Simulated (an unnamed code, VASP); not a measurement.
## Two plane-wave programs on Cu

```
CELL_PARAMETERS angstrom
-1.44279 1.44451 1.37788
1.44279 -1.44107 1.37428
1.44279 1.44107 -1.37428
ATOMIC_POSITIONS crystal
Cu 0.00000 0.00000 0.00000
```

Change from the starting cell: strain +0.0025 x Voigt [0, 0, 0, 1, 0, 0], atoms carried along.

Alike in both runs: task single point; functional r2SCAN; k mesh 24 × 24 × 24; occupations gaussian, width 0.15 eV; no spin polarisation.

|  | VASP | unnamed code |
| --- | --- | --- |
| version | VASP 6.6.1 | unnamed code |
| potentials or method | VASP PAW PBE potentials, release 64 (Cu) | scalar-relativistic, plane waves, PAW |
| plane-wave cutoff (eV) | 520 | 500 |
| valence electrons in the cell | 11 | 19 |

|  | VASP | unnamed code | unnamed code less VASP |
| --- | --- | --- | --- |
| gap on the k mesh at the Fermi level (eV) | none | none | - |
| pressure (GPa) | 1.0 | 0.3 | -0.69 |
| traceless stress, the component that is largest in VASP (GPa) | -0.22 | -0.23 | -0.014 |

VASP's potentials were made for PBE, not for r2SCAN. A gap of «none» marks a metal or a gap that the smearing closes. VASP's potentials hold 11 valence electrons a cell and the unnamed code's 19, so a difference there can come from the potentials and not from the codes.

Cost of the runs:

|  | VASP | unnamed code |
| --- | --- | --- |
| wall time | not given | 79 s |
| run on | 1 core | 1 thread |
| processor | Intel Xeon 6975P-C (Granite Rapids) | Arm Neoverse V1 |
| launch command | `mpirun -np 1 vasp_std > vasp.out` | `dft run input.yaml --threads 1 --pin off --max-ram 2560MiB --backend cpu --events-out ev --progress --plain --runs-dir out` |

Each time is that of a single run on a shared host, so it is rough. A time includes anything else that the run computed. The unnamed code was a development build.
